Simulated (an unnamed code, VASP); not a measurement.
## One calculation of PtSe2, two programs

```
CELL_PARAMETERS angstrom
5.50975 0.00000 0.00000
0.00000 5.95524 0.00000
0.00000 0.00000 3.88920
ATOMIC_POSITIONS crystal
Pt 0.50000 0.50000 0.50000
Pt 0.00000 0.00000 0.00000
Se 0.27224 0.87980 0.50000
Se 0.77224 0.62020 0.00000
Se 0.72776 0.12020 0.50000
Se 0.22776 0.37980 0.00000
```

Alike in both runs: functional PBE; k mesh 4 × 4 × 4; occupations gaussian, width 0.1 eV; no spin polarisation.

The unnamed code relaxed the structure, and its values are those at the end. VASP's run is a single point on that final structure, the one shown.

|  | VASP | unnamed code |
| --- | --- | --- |
| version | VASP 6.6.1 | unnamed code |
| potentials or method | VASP PAW PBE potentials, release 64 (Pt, Se) | scalar-relativistic, plane waves, PAW |
| plane-wave cutoff (eV) | 520 | 420 |
| valence electrons in the cell | 44 | 100 |

|  | VASP | unnamed code | unnamed code less VASP |
| --- | --- | --- | --- |
| gap on the k mesh at the Fermi level (eV) | none | none | - |
| pressure (GPa) | 0.1 | 0.2 | +0.03 |
| rms of the force components (eV/Å) | 0.004 | 0.006 | +0.0018 |

A gap of «none» marks a metal or a gap that the smearing closes. VASP's potentials hold 44 valence electrons a cell and the unnamed code's 100, so a difference there can come from the potentials and not from the codes.

The k mesh is coarse, so the values compare programs but aren't converged. Neither program's run includes spin-orbit coupling.

Run times:

|  | unnamed code | VASP |
| --- | --- | --- |
| wall time | 48 s | not given |
| run on | 1 thread | 1 core |
| processor | not recorded | Intel Xeon 6975P-C (Granite Rapids) |
| launch command | `dft run input.yaml --threads 1 --pin off --max-ram 2560MiB --backend cpu --events-out ev --progress --plain --runs-dir out` | `mpirun -np 1 vasp_std > vasp.out` |

Each run was timed once on a shared host, so it is rough. The unnamed code's time covers its whole relaxation, of 7 steps. The unnamed code was a development build. These times show the scale of the cost.
